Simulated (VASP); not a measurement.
# ZnO (wurtzite type) (P6_3mc) in VASP: single point with PBE

Aim: the single point of ZnO (wurtzite type) with PBE.

Program: VASP 6.6.1. These are calculated values, not measurements. Logs are shortened: lines on timing, memory, paths and dates and some standing lists are left out, and cuts for length are marked.

### 1 The cell of the first run

The structure is hexagonal, space group P6_3mc (No. 186). The conventional cell has a = 3.279 Å, b = 3.279 Å, c = 5.294 Å, α = 90.00°, β = 90.00°, γ = 120.00°. Zn (site symmetry 3m) has 4 O at 2.00 to 2.01 Å within 2.6 Å. Within 2.6 Å of O (site symmetry 3m) lie 4 Zn at 2.00 to 2.01 Å.

### 2 Single point, PBE

Input file INCAR:

```
PREC = Accurate
ENCUT = 520
EDIFF = 1E-6
ISMEAR = -1
SIGMA = 0.02
LREAL = False
LASPH = True
NELM = 60
ALGO = Normal
ISIF = 2
LWAVE = False
LCHARG = False
GGA = PE
NBANDS = 46
```

Input file KPOINTS:

```
Automatic mesh
0
Gamma
  9 6 6
```

Input file POSCAR:

```
ZnO
1.0
   -1.6395523500      2.8397879719      0.0000000000
    0.0000000000      0.0000000000      5.2939910131
    4.9186570500      2.8397879718      0.0000000000
Zn O
4 4
Direct
    0.5000000000      0.9984846020      0.1666666670
    0.0000000000      0.9984846020      0.6666666670
    0.0000000000      0.4984846020      0.3333333330
    0.5000000000      0.4984846020      0.8333333330
    0.5000000000      0.3775153980      0.1666666670
    0.0000000000      0.3775153980      0.6666666670
    0.0000000000      0.8775153980      0.3333333330
    0.5000000000      0.8775153980      0.8333333330
```

Potentials or basis: VASP PAW PBE potentials, release 64 (Zn, O).

Run with:

```console
$ cat potpaw_PBE.64/Zn/POTCAR potpaw_PBE.64/O/POTCAR > POTCAR
$ mpirun -np 1 vasp_std > vasp.out
```

OUTCAR:

```text
PREC = Accurate
   ENCUT = 520
   EDIFF = 1E-6
   ISMEAR = -1
   LREAL = False
   LASPH = True
   NELM = 60
   ISIF = 2
   GGA = PE

 ion  position               nearest neighbor table
   1  0.500  0.998  0.167-   7 2.00   7 2.00   8 2.00   5 2.01
   2  0.000  0.998  0.667-   8 2.00   8 2.00   7 2.00   6 2.01
   3  0.000  0.498  0.333-   5 2.00   5 2.00   6 2.00   7 2.01
   4  0.500  0.498  0.833-   6 2.00   6 2.00   5 2.00   8 2.01
   5  0.500  0.378  0.167-   3 2.00   3 2.00   4 2.00   1 2.01
   6  0.000  0.378  0.667-   4 2.00   4 2.00   3 2.00   2 2.01
   7  0.000  0.878  0.333-   1 2.00   1 2.00   2 2.00   3 2.01
   8  0.500  0.878  0.833-   2 2.00   2 2.00   1 2.00   4 2.01

  LATTYP: Found a simple orthorhombic cell.
 ALAT       =     3.2791047000
 B/A-ratio  =     1.6144623296
 C/A-ratio  =     1.7320508075

  Lattice vectors:

 A1 = (  -1.6395523500,   2.8397879719,   0.0000000000)
 A2 = (   0.0000000000,   0.0000000000,   5.2939910131)
 A3 = (   4.9186570500,   2.8397879718,   0.0000000000)

Analysis of symmetry for initial positions (statically):
=====================================================================
 Subroutine PRICEL returns following result:

  LATTYP: Found a hexagonal cell.
 ALAT       =     3.2791047000
 C/A-ratio  =     1.6144623296

  Lattice vectors:

 A1 = (   1.6395523500,   2.8397879718,   0.0000000000)
 A2 = (  -3.2791047000,   0.0000000001,   0.0000000000)
 A3 = (   0.0000000000,   0.0000000000,   5.2939910131)

   2 primitive cells build up your supercell.

 Routine SETGRP: Setting up the symmetry group for a
 simple orthorhombic supercell.

 Subroutine GETGRP returns: Found  4 space group operations
 (whereof  2 operations were pure point group operations)
 out of a pool of  8 trial point group operations.

The static configuration has the point symmetry C_1h.
 The point group associated with its full space group is C_2v.

Analysis of symmetry for dynamics (positions and initial velocities):
=====================================================================
 Subroutine PRICEL returns following result:

  LATTYP: Found a hexagonal cell.
 ALAT       =     3.2791047000
 C/A-ratio  =     1.6144623296

  Lattice vectors:

 A1 = (   1.6395523500,   2.8397879718,   0.0000000000)
 A2 = (  -3.2791047000,   0.0000000001,   0.0000000000)
 A3 = (   0.0000000000,   0.0000000000,   5.2939910131)

   2 primitive cells build up your supercell.

 Routine SETGRP: Setting up the symmetry group for a
 simple orthorhombic supercell.

 Subroutine GETGRP returns: Found  4 space group operations
 (whereof  2 operations were pure point group operations)
 out of a pool of  8 trial point group operations.

The dynamic configuration has the point symmetry C_1h.
 The point group associated with its full space group is C_2v.

 Subroutine INISYM returns: Found  4 space group operations
 (whereof  2 operations are pure point group operations),
 and found     2 'primitive' translations

----------------------------------------------------------------------------------------

                                     Primitive cell

  volume of cell :      49.2974

  direct lattice vectors                    reciprocal lattice vectors
     1.639552350  2.839787972  0.000000000     0.000000000  0.352138966  0.000000000
    -3.279104700  0.000000000  0.000000000    -0.304961290  0.176069483  0.000000000
     0.000000000  0.000000000  5.293991013     0.000000000  0.000000000  0.188893407

  length of vectors
     3.279104700  3.279104700  5.293991013     0.352138966  0.352138966  0.188893407

  position of ions in fractional coordinates (direct lattice)
     0.666666667  0.333333333  0.998484602
     0.333333333  0.666666667  0.498484602
     0.666666667  0.333333333  0.377515398
     0.333333333  0.666666667  0.877515398

  ion indices of the primitive-cell ions
   primitive index   ion index
                 1           1
                 2           4
                 3           5
                 4           8

----------------------------------------------------------------------------------------

 KPOINTS: Automatic mesh

Automatic generation of k-mesh.
 Grid dimensions read from file:
 generate k-points for:    9    6    6

 Generating k-lattice:

  Cartesian coordinates                     Fractional coordinates (reciprocal lattice)
    -0.016942294  0.029344914  0.000000000     0.111111111  0.000000000  0.000000000
     0.000000000  0.000000000  0.031482235     0.000000000  0.166666667  0.000000000
     0.025413441  0.014672457  0.000000000     0.000000000  0.000000000  0.166666667

  Length of vectors
     0.033884588  0.031482235  0.029344914

  Shift w.r.t. Gamma in fractional coordinates (k-lattice)
     0.000000000  0.000000000  0.000000000

 Subroutine IBZKPT returns following result:
 ===========================================

 Found     80 irreducible k-points:

 Following reciprocal coordinates:
            Coordinates               Weight
  0.000000  0.000000  0.000000      1.000000
  0.111111  0.000000 -0.000000      2.000000
  0.222222  0.000000  0.000000      2.000000
  0.333333  0.000000  0.000000      2.000000
  0.444444  0.000000  0.000000      2.000000
  0.000000  0.166667  0.000000      2.000000
[... 16 lines left out ...]
  0.222222  0.000000  0.166667      4.000000
  0.333333  0.000000  0.166667      4.000000
 [... further k-points ...]
   k-points           NKPTS =     80   k-points in BZ     NKDIM =     80   number of bands    NBANDS=     46
   number of dos      NEDOS =    301   number of ions     NIONS =      8
   total plane-waves  NPLWV =  40320
   dimension x,y,z NGX =    24 NGY =   40 NGZ =   42
   dimension x,y,z NGXF=    48 NGYF=   80 NGZF=   84
   ions per type =               4   4
   NGX,Y,Z   is equivalent  to a cutoff of  12.17, 12.56, 12.29 a.u.
   NGXF,Y,Z  is equivalent  to a cutoff of  24.34, 25.12, 24.59 a.u.
 SYSTEM =  unknown system
   PREC   = accura    normal or accurate (medium, high low for compatibility)
   ISTART =      0    job   : 0-new  1-cont  2-samecut
   ICHARG =      2    charge: 1-file 2-atom 10-const
   ISPIN  =      1    spin polarized calculation?
   LNONCOLLINEAR =      F non collinear calculations
   LSORBIT =      F    spin-orbit coupling
   LASPH  =      T    aspherical Exc in radial PAW
   ENCUT  =  520.0 eV  38.22 Ry    6.18 a.u.   6.10  9.84 10.56*2*pi/ulx,y,z
   NELM   =     60;   NELMIN=  2; NELMDL= -5     # of ELM steps
   EDIFF  = 0.1E-05   stopping-criterion for ELM
   LREAL  =      F    real-space projection
[... 7 lines left out ...]
   TEBEG  =    0.0;   TEEND  =   0.0 temperature during run
   PSTRESS=    0.0 pullay stress
   NELECT =      72.0000    total number of electrons
   NUPDOWN=      -1.0000    fix difference up-down
   EMIN   =  10.00;   EMAX   =-10.00  energy-range for DOS
   EFERMI =   0.00;   METHOD = LEGACY
   ISMEAR =    -1;   SIGMA  =   0.02  broadening in eV -4-tet -1-fermi 0-gaus
   EFERMI_NEDOS =   21; number of points for ismear=-14 and -15
   IALGO  =     38    algorithm
   IMIX   =      4    mixing-type and parameters
     AMIX     =   0.40;   BMIX     =  1.00
     AMIX_MAG =   1.60;   BMIX_MAG =  1.00
  volume/ion in A,a.u.               =      12.32        83.17
  Fermi-wavevector in a.u.,A,eV,Ry     =   1.474238  2.785905 29.570589  2.173377
  Thomas-Fermi vector in A             =   2.589033
   LORBIT       =      0    0 simple, 1 ext, 2 COOP (PROOUT), +10 PAW based schemes
   GGA     = PE    functional components
   LHFCALC =     F    Hartree Fock is set to
   AEXX    =    0.0000 exact exchange contribution
   IVDW    =     0    specifies the selected vdW correction
   LEPSILON=     F    determine dielectric tensor
   LRPA    =     F    only Hartree local field effects (RPA)
 non-spin polarized calculation
  energy-cutoff  :      520.00
  volume of cell :       98.59
 maximum number of plane-waves:      2680
   NGX = 13   NGY = 19   NGZ = 21

 number of electron      72.0000004 magnetization

 Free energy of the ion-electron system (eV)
  ---------------------------------------------------
  ext. energy  EPLUGINS =         0.00000000
  ---------------------------------------------------
  free energy    TOTEN  =       -35.72171390 eV

  energy without entropy =      -35.72171390  energy(sigma->0) =      -35.72171390

 E-fermi :   1.2726     XC(G=0): -10.7261

 val. band max:        0.8965427035   @ k =   0.0000   0.0000   0.0000
 cond. band min:       1.6239396182   @ k =   0.0000   0.0000   0.0000
 fundamental gap:      0.7273969147
 Fermi energy:         1.2726244810

 k-point     1 :       0.0000    0.0000    0.0000
  band No.  band energies     occupation
      1     -16.9228      2.00000
      2     -16.2858      2.00000
      3     -16.2555      2.00000
      4     -16.0814      2.00000
      5      -4.8330      2.00000
      6      -4.6412      2.00000
[... 38 lines left out ...]
     45      13.1747      0.00000
     46      13.6272      0.00000

 k-point     2 :       0.1111    0.0000   -0.0000
  band No.  band energies     occupation
      1     -16.8752      2.00000
      2     -16.2629      2.00000
      3     -16.2344      2.00000
      4     -16.0820      2.00000
      5      -4.7824      2.00000
      6      -4.6896      2.00000
[... 38 lines left out ...]
     45      12.7173      0.00000
     46      13.0525      0.00000

 k-point     3 :       0.2222    0.0000    0.0000
  band No.  band energies     occupation
      1     -16.7443      2.00000
      2     -16.2038      2.00000
      3     -16.1801      2.00000
      4     -16.0928      2.00000
      5      -4.7757      2.00000
      6      -4.6950      2.00000
[... 38 lines left out ...]
     45      11.3665      0.00000
     46      11.9983      0.00000

 k-point     4 :       0.3333    0.0000    0.0000
  band No.  band energies     occupation
      1     -16.5631      2.00000
      2     -16.1340      2.00000
      3     -16.1340      2.00000
      4     -16.1183      2.00000
      5      -4.8023      2.00000
      6      -4.6740      2.00000
[... 920 lines left out ...]
     45      12.2291      0.00000
     46      12.8835      0.00000

 k-point    23 :       0.2222    0.0000    0.1667
  band No.  band energies     occupation
      1     -16.7145      2.00000
      2     -16.2601      2.00000
      3     -16.1689      2.00000
      4     -16.0795      2.00000
      5      -4.8204      2.00000
      6      -4.6860      2.00000
[... 38 lines left out ...]
     45      11.5554      0.00000
     46      12.0591      0.00000

 k-point    24 :       0.3333    0.0000    0.1667
  band No.  band energies     occupation
      1     -16.5409      2.00000
      2     -16.2030      2.00000
      3     -16.1124      2.00000
      4     -16.0924      2.00000
      5      -4.8606      2.00000
      6      -4.6813      2.00000
[... 38 lines left out ...]
     45      11.4395      0.00000
     46      11.8202      0.00000

 [... further k-points ...]
[... 5 lines left out ...]
  --------------------------------------------------------------------------------------
  -------------------------------------------------------------------------------------
  Total        0.5348535      0.5354677      0.5130232     -0.0005319      0.0000000     -0.0000000
  in kB        8.6914265      8.7014074      8.3366813     -0.0086437      0.0000000     -0.0000000
  external PRESSURE =       8.5765051 kB  Pullay stress =       0.0000000 kB

 VOLUME and BASIS-vectors are now :
 -----------------------------------------------------------------------------
  energy-cutoff  :      520.00
  volume of cell :       98.59
      direct lattice vectors                 reciprocal lattice vectors
    -1.639552350  2.839787972  0.000000000    -0.152480645  0.264104224  0.000000000
     0.000000000  0.000000000  5.293991013     0.000000000  0.000000000  0.188893407
     4.918657050  2.839787972  0.000000000     0.152480645  0.088034741  0.000000000

 POSITION                                       TOTAL-FORCE (eV/Angst)
 -----------------------------------------------------------------------------------
      0.00000      1.89319      5.28597         0.000085      0.000049      0.001717
      3.27910      1.89319      5.28597         0.000085      0.000049      0.001717
      1.63955      0.94660      2.63897        -0.000085     -0.000049      0.001717
      3.27910      3.78638      2.63897        -0.000085     -0.000049      0.001717
      0.00000      1.89319      1.99856        -0.000009     -0.000005     -0.001717
      3.27910      1.89319      1.99856        -0.000009     -0.000005     -0.001717
      1.63955      0.94660      4.64556         0.000009      0.000005     -0.001717
      3.27910      3.78638      4.64556         0.000009      0.000005     -0.001717
 -----------------------------------------------------------------------------------
    total drift:                               -0.000027     -0.000015      0.002877

  FREE ENERGIE OF THE ION-ELECTRON SYSTEM (eV)
  ---------------------------------------------------
  free  energy   TOTEN  =       -35.7217139012 eV

  energy  without entropy=      -35.7217139011  energy(sigma->0) =      -35.72171390
```

Run time: 3.5 min. Hardware: 1 thread of Intel Xeon Platinum 8488C (Sapphire Rapids), shared host; peak memory 0.37 GiB.

Results:

```
Free energy            : -35.7217 eV
Pressure               : 0.9 GPa
Band gap on the k mesh : 0.73 eV
```

Caveat: semilocal functionals underestimate gaps, and a narrow one can read as zero.
